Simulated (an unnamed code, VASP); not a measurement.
## H2Os in VASP and in the unnamed code

The input INCAR:

```
PREC = Accurate
ENCUT = 560
EDIFF = 1E-7
ISMEAR = 0
SIGMA = 0.1
LREAL = F
LASPH = T
NELM = 120
ALGO = Normal
ISIF = 3
LWAVE = F
LCHARG = F
GGA = PE
IBRION = 2
NSW = 100
EDIFFG = -0.01
GGA_COMPAT = F
NELMIN = 4
```

KPOINTS

```
Automatic mesh
0
Gamma
  18 18 10
```

Contents of POSCAR:

```
H2Os
1.0
    2.5699193385      0.0000000000      0.0000000000
    0.0000000000      2.5699193385      0.0000000000
    0.0000000000      0.0000000000      4.5936249678
H Os
2 1
Direct
    0.5000000000      0.5000000000      0.2037238514
    0.5000000000      0.5000000000      0.7962761486
    0.0000000000      0.0000000000      0.0000000000
```

Input for the unnamed code:

```yaml
crystal:
  lattice:
    - [2.5699193385, 0.0, 0.0]
    - [0.0, 2.5699193385, 0.0]
    - [0.0, 0.0, 4.5936249678]
  atoms:
    - { symbol: H, position: [0.5, 0.5, 0.2037238514] }
    - { symbol: H, position: [0.5, 0.5, 0.7962761486] }
    - { symbol: Os, position: [0.0, 0.0, 0.0] }
basis:
  ecutwfc: 420
kpoints:
  mp_grid: { grid: [18, 18, 10] }
hamiltonian:
  xc: pbe
scf:
  occupations: { method: gaussian, width: 0.1 }
output:
  forces: true
  stress: true
  eigenvalues: true
relax:
  adjacent_minimum: "off"
  f_tol: 0.01
  max_steps: 80
  cell: { stress_tol: 0.05 }
```

Change from the starting cell: species swapped into the Ga2Cu type (P4/mmm, No. 123).

Alike in both runs: task relaxation of cell and atoms; functional PBE; k mesh 18 × 18 × 10; occupations gaussian, width 0.1 eV; no spin polarisation.

|  | VASP | unnamed code |
| --- | --- | --- |
| version | VASP 6.6.1 | unnamed code |
| potentials or method | VASP PAW PBE potentials, release 64 (H, Os_sv_GW) | scalar-relativistic, plane waves, PAW |
| plane-wave cutoff (eV) | 560 | 420 |
| valence electrons in the cell | 18 | 18 |

|  | VASP | unnamed code | unnamed code less VASP |
| --- | --- | --- | --- |
| gap on the k mesh at the Fermi level, each at its own relaxed structure (eV) | none | none | - |
| relaxed volume (Å³/atom) | 9.22 | 9.77 | +0.546 |
| relaxed length of the cell vector where the two differ most in proportion (Å) | 4.135 | 4.387 | +0.2519 |

A gap of «none» marks a metal or a gap that the smearing closes. One of these differences is far larger than is usual between the two programs; its cause wasn't traced.

Spin-orbit coupling is off throughout.

Cost of the runs:

- unnamed code: 51 s of wall time on 1 thread of an Arm Neoverse V2, started by `dft run input.yaml --threads 1 --pin off --max-ram 2560MiB --backend cpu --events-out ev --progress --plain --runs-dir out`.

Each run was timed once on a host shared with other jobs, which can slow it. The unnamed code's time covers its whole relaxation, of 8 steps. The unnamed code was a development build.
